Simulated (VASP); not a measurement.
# YMg2CdSe (P4/mmm) in VASP: single point with PBE

Aim: the single point of YMg2CdSe with PBE.

Everything below comes from runs of VASP 6.6.1. Logs are shortened: lines on timing, memory, paths and dates and some standing lists are left out, and cuts for length are marked.

## Step 1: The cell of the first run

Symmetry: P4/mmm, No. 123, tetragonal system. The conventional cell has a = 5.896 Å, b = 5.896 Å, c = 5.764 Å, α = 90.00°, β = 90.00°, γ = 90.00°. Within 3.8 Å of Y (site symmetry 4/mmm) lie 2 Cd at 2.88 Å and 4 Mg at 2.95 Å. Mg (site symmetry mmm) has 2 Y at 2.95 Å within 3.9 Å. Within 3.8 Å of Cd (site symmetry 4/mmm) lie 2 Y at 2.88 Å. Se (site symmetry 4/mmm) has 8 Mg at 4.12 Å and 4 Cd at 4.17 Å and 8 Y at 5.07 Å within 5.4 Å.

The cell was generated, and may not be a known phase.

## Step 2: Single point, PBE

The input, INCAR:

```
PREC = Accurate ; ENCUT = 600
EDIFF = 1E-6 ; ISMEAR = 0
SIGMA = 0.2 ; LREAL = F
LASPH = T ; NELM = 120
ALGO = Normal ; ISIF = 2
LWAVE = F ; LCHARG = T
GGA = PE ; LELF = T
LVHAR = T ; NBANDS = 24
GGA_COMPAT = F
```

The input, KPOINTS:

```
regular mesh
0
Gamma
  4 4 3
```

The input, POSCAR:

```
YMg2CdSe
1.0
    5.8961052439      0.0000000000      0.0000000000
    0.0000000000      5.8961052439      0.0000000000
    0.0000000000      0.0000000000      5.7637780006
Y Mg Cd Se
1 2 1 1
Direct
    0.5000000000      0.5000000000      0.0000000000
    0.5000000000      0.0000000000      0.0000000000
    0.0000000000      0.5000000000      0.0000000000
    0.5000000000      0.5000000000      0.5000000000
    0.0000000000      0.0000000000      0.5000000000
```

Potentials or basis: VASP PAW PBE potentials, release 64 (Y_sv, Mg, Cd, Se).

Run with:

```bash
> cat potpaw_PBE.64/Y_sv/POTCAR potpaw_PBE.64/Mg/POTCAR potpaw_PBE.64/Cd/POTCAR potpaw_PBE.64/Se/POTCAR > POTCAR
> mpirun -np 1 vasp_std > vasp.out
```

OUTCAR:

```text
PREC = Accurate
   ENCUT = 600
   EDIFF = 1E-6
   ISMEAR = 0
   LREAL = F
   LASPH = T
   NELM = 120
   ISIF = 2
   GGA = PE

 ion  position               nearest neighbor table
   1  0.500  0.500  0.000-   4 2.88   4 2.88   2 2.95   3 2.95   2 2.95   3 2.95
   2  0.500  0.000  0.000-   1 2.95   1 2.95
   3  0.000  0.500  0.000-   1 2.95   1 2.95
   4  0.500  0.500  0.500-   1 2.88   1 2.88
   5  0.000  0.000  0.500-

  LATTYP: Found a simple tetragonal cell.
 ALAT       =     5.8961052439
 C/A-ratio  =     0.9775568383

  Lattice vectors:

 A1 = (   5.8961052439,   0.0000000000,   0.0000000000)
 A2 = (   0.0000000000,   5.8961052439,   0.0000000000)
 A3 = (   0.0000000000,   0.0000000000,   5.7637780006)

Analysis of symmetry for initial positions (statically):
=====================================================================
 Subroutine PRICEL returns:
 Original cell was already a primitive cell.

 Routine SETGRP: Setting up the symmetry group for a
 simple tetragonal supercell.

 Subroutine GETGRP returns: Found 16 space group operations
 (whereof 16 operations were pure point group operations)
 out of a pool of 16 trial point group operations.

The static configuration has the point symmetry D_4h.

Analysis of symmetry for dynamics (positions and initial velocities):
=====================================================================
 Subroutine PRICEL returns:
 Original cell was already a primitive cell.

 Routine SETGRP: Setting up the symmetry group for a
 simple tetragonal supercell.

 Subroutine GETGRP returns: Found 16 space group operations
 (whereof 16 operations were pure point group operations)
 out of a pool of 16 trial point group operations.

The dynamic configuration has the point symmetry D_4h.

 Subroutine INISYM returns: Found 16 space group operations
 (whereof 16 operations are pure point group operations),
 and found     1 'primitive' translations

----------------------------------------------------------------------------------------

                                     Primitive cell

  volume of cell :     200.3723

  direct lattice vectors                    reciprocal lattice vectors
     5.896105244  0.000000000  0.000000000     0.169603485  0.000000000  0.000000000
     0.000000000  5.896105244  0.000000000     0.000000000  0.169603485  0.000000000
     0.000000000  0.000000000  5.763778001     0.000000000  0.000000000  0.173497314

  length of vectors
     5.896105244  5.896105244  5.763778001     0.169603485  0.169603485  0.173497314

  position of ions in fractional coordinates (direct lattice)
     0.500000000  0.500000000  0.000000000
     0.500000000  0.000000000  0.000000000
     0.000000000  0.500000000  0.000000000
     0.500000000  0.500000000  0.500000000
     0.000000000  0.000000000  0.500000000

  ion indices of the primitive-cell ions
   primitive index   ion index
                 1           1
                 2           2
                 3           3
                 4           4
                 5           5

----------------------------------------------------------------------------------------

 KPOINTS: regular mesh

Automatic generation of k-mesh.
 Grid dimensions read from file:
 generate k-points for:    4    4    3

 Generating k-lattice:

  Cartesian coordinates                     Fractional coordinates (reciprocal lattice)
     0.042400871  0.000000000  0.000000000     0.250000000  0.000000000  0.000000000
     0.000000000  0.042400871  0.000000000     0.000000000  0.250000000  0.000000000
     0.000000000  0.000000000  0.057832438     0.000000000  0.000000000  0.333333333

  Length of vectors
     0.042400871  0.042400871  0.057832438

  Shift w.r.t. Gamma in fractional coordinates (k-lattice)
     0.000000000  0.000000000  0.000000000

 Subroutine IBZKPT returns following result:
 ===========================================

 Found     12 irreducible k-points:

 Following reciprocal coordinates:
            Coordinates               Weight
  0.000000  0.000000  0.000000      1.000000
  0.250000  0.000000  0.000000      4.000000
  0.500000  0.000000  0.000000      2.000000
  0.250000  0.250000  0.000000      4.000000
  0.500000  0.250000  0.000000      4.000000
  0.500000  0.500000  0.000000      1.000000
  0.000000  0.000000  0.333333      2.000000
  0.250000  0.000000  0.333333      8.000000
  0.500000  0.000000  0.333333      4.000000
  0.250000  0.250000  0.333333      8.000000
  0.500000  0.250000  0.333333      8.000000
  0.500000  0.500000  0.333333      2.000000
   k-points           NKPTS =     12   k-points in BZ     NKDIM =     12   number of bands    NBANDS=     24
   number of dos      NEDOS =    301   number of ions     NIONS =      5
   total plane-waves  NPLWV = 110592
   dimension x,y,z NGX =    48 NGY =   48 NGZ =   48
   dimension x,y,z NGXF=    96 NGYF=   96 NGZF=   96
   ions per type =               1   2   1   1
   NGX,Y,Z   is equivalent  to a cutoff of  13.53, 13.53, 13.84 a.u.
   NGXF,Y,Z  is equivalent  to a cutoff of  27.07, 27.07, 27.69 a.u.
 SYSTEM =  unknown system
   PREC   = accura    normal or accurate (medium, high low for compatibility)
   ISTART =      0    job   : 0-new  1-cont  2-samecut
   ICHARG =      2    charge: 1-file 2-atom 10-const
   ISPIN  =      1    spin polarized calculation?
   LNONCOLLINEAR =      F non collinear calculations
   LSORBIT =      F    spin-orbit coupling
   LASPH  =      T    aspherical Exc in radial PAW
   ENCUT  =  600.0 eV  44.10 Ry    6.64 a.u.  11.78 11.78 11.51*2*pi/ulx,y,z
   NELM   =    120;   NELMIN=  2; NELMDL= -5     # of ELM steps
   EDIFF  = 0.1E-05   stopping-criterion for ELM
   LREAL  =      F    real-space projection
   EDIFFG = 0.1E-04   stopping-criterion for IOM
   NSW    =      0    number of steps for IOM
   IBRION =     -1    ionic relax: 0-MD 1-quasi-New 2-CG
   NFREE  =      0    steps in history (QN), initial steepest desc. (CG)
   ISIF   =      2    stress and relaxation
   ISYM   =      2    0-nonsym 1-usesym 2-fastsym
   POTIM  = 0.5000    time-step for ionic-motion
   TEBEG  =    0.0;   TEEND  =   0.0 temperature during run
   PSTRESS=    0.0 pullay stress
   NELECT =      33.0000    total number of electrons
   NUPDOWN=      -1.0000    fix difference up-down
   EMIN   =  10.00;   EMAX   =-10.00  energy-range for DOS
   EFERMI =   0.00;   METHOD = LEGACY
   ISMEAR =     0;   SIGMA  =   0.20  broadening in eV -4-tet -1-fermi 0-gaus
   EFERMI_NEDOS =   21; number of points for ismear=-14 and -15
   IALGO  =     38    algorithm
   IMIX   =      4    mixing-type and parameters
     AMIX     =   0.40;   BMIX     =  1.00
     AMIX_MAG =   1.60;   BMIX_MAG =  1.00
  volume/ion in A,a.u.               =      40.07       270.44
  Fermi-wavevector in a.u.,A,eV,Ry     =   0.897360  1.695765 10.956169  0.805256
  Thomas-Fermi vector in A             =   2.019935
   LORBIT       =      0    0 simple, 1 ext, 2 COOP (PROOUT), +10 PAW based schemes
   GGA     = PE    functional components
   LHFCALC =     F    Hartree Fock is set to
   AEXX    =    0.0000 exact exchange contribution
   IVDW    =     0    specifies the selected vdW correction
   LEPSILON=     F    determine dielectric tensor
   LRPA    =     F    only Hartree local field effects (RPA)
 non-spin polarized calculation
 Gauss-broadening in eV      SIGMA  =   0.20
  energy-cutoff  :      600.00
  volume of cell :      200.37
 maximum number of plane-waves:      6707
 NGX is ok and might be reduce to    48

 number of electron      32.9999999 magnetization

 Free energy of the ion-electron system (eV)
  ---------------------------------------------------
  ext. energy  EPLUGINS =         0.00000000
  ---------------------------------------------------
  free energy    TOTEN  =        -9.16651984 eV

  energy without entropy =       -9.07740823  energy(sigma->0) =       -9.12196403

 E-fermi :   0.0626     XC(G=0):  -7.4275

 val. band max:        0.0542803037   @ k =   0.2500   0.2500   0.3333
 cond. band min:       0.1174004667   @ k =   0.5000   0.0000   0.0000
 fundamental gap:      0.0631201630
 Fermi energy:         0.0626417932

 k-point     1 :       0.0000    0.0000    0.0000
  band No.  band energies     occupation
      1     -43.2248      2.00000
      2     -23.3261      2.00000
      3     -23.2401      2.00000
      4     -23.2401      2.00000
      5     -11.0612      2.00000
      6      -8.8307      2.00000
[... 16 lines left out ...]
     23       3.9069      0.00000
     24       3.9168      0.00000

 k-point     2 :       0.2500    0.0000    0.0000
  band No.  band energies     occupation
      1     -43.2248      2.00000
      2     -23.3261      2.00000
      3     -23.2417      2.00000
      4     -23.2401      2.00000
      5     -11.0556      2.00000
      6      -8.8307      2.00000
[... 16 lines left out ...]
     23       3.2536      0.00000
     24       4.1305      0.00000

 k-point     3 :       0.5000    0.0000    0.0000
  band No.  band energies     occupation
      1     -43.2247      2.00000
      2     -23.3261      2.00000
      3     -23.2433      2.00000
      4     -23.2401      2.00000
      5     -11.0500      2.00000
      6      -8.8307      2.00000
[... 16 lines left out ...]
     23       2.8163      0.00000
     24       3.8553      0.00000
[... 190 lines left out ...]
 k-point    11 :       0.5000    0.2500    0.3333
  band No.  band energies     occupation
      1     -43.2243      2.00000
      2     -23.3425      2.00000
      3     -23.2438      2.00000
      4     -23.2421      2.00000
      5     -11.0401      2.00000
      6      -8.6719      2.00000
[... 16 lines left out ...]
     23       4.2115      0.00000
     24       4.2520      0.00000

 k-point    12 :       0.5000    0.5000    0.3333
  band No.  band energies     occupation
      1     -43.2242      2.00000
      2     -23.3425      2.00000
      3     -23.2438      2.00000
      4     -23.2438      2.00000
      5     -11.0375      2.00000
      6      -8.6715      2.00000
[... 16 lines left out ...]
     23       4.4163      0.00000
     24       4.6867      0.00000

------------------------ aborting loop because EDIFF is reached ----------------------------------------

  FORCE on cell =-STRESS in cart. coord.  units (eV):
  Direction    XX          YY          ZZ          XY          YZ          ZX
  --------------------------------------------------------------------------------------
  -------------------------------------------------------------------------------------
  Total        0.9252574      0.9252574      0.5314949      0.0000000     -0.0000000      0.0000000
  in kB        7.3983597      7.3983597      4.2498342      0.0000000     -0.0000000      0.0000000
  external PRESSURE =       6.3488512 kB  Pullay stress =       0.0000000 kB

 VOLUME and BASIS-vectors are now :
 -----------------------------------------------------------------------------
  energy-cutoff  :      600.00
  volume of cell :      200.37
      direct lattice vectors                 reciprocal lattice vectors
     5.896105244  0.000000000  0.000000000     0.169603485  0.000000000  0.000000000
     0.000000000  5.896105244  0.000000000     0.000000000  0.169603485  0.000000000
     0.000000000  0.000000000  5.763778001     0.000000000  0.000000000  0.173497314

 POSITION                                       TOTAL-FORCE (eV/Angst)
 -----------------------------------------------------------------------------------
      2.94805      2.94805      0.00000         0.000000      0.000000      0.000000
      2.94805      0.00000      0.00000         0.000000      0.000000      0.000000
      0.00000      2.94805      0.00000         0.000000      0.000000      0.000000
      2.94805      2.94805      2.88189         0.000000      0.000000      0.000000
      0.00000      0.00000      2.88189         0.000000      0.000000      0.000000
 -----------------------------------------------------------------------------------
    total drift:                                0.000000     -0.000000     -0.000000

  FREE ENERGIE OF THE ION-ELECTRON SYSTEM (eV)
  ---------------------------------------------------
  free  energy   TOTEN  =        -9.1665198355 eV

  energy  without entropy=       -9.0774082330  energy(sigma->0) =       -9.12196403
```

It used 77 s of CPU time on 1 thread of Intel(R) Xeon(R) Processor (Emerald Rapids), with other jobs on the host.

Results:

| Quantity | Value |
| --- | --- |
| Free energy | -9.1665 eV |
| Pressure | 0.6 GPa |
| Band gap on the k mesh | zero (an odd number of electrons rules out a gap without spin polarisation) |

Caveat: the k points lie up to 0.36 Å⁻¹ apart, too coarse for converged energies and pressures of a metal.

The gap in the log of VASP goes by the Fermi energy; the results here count the filled bands.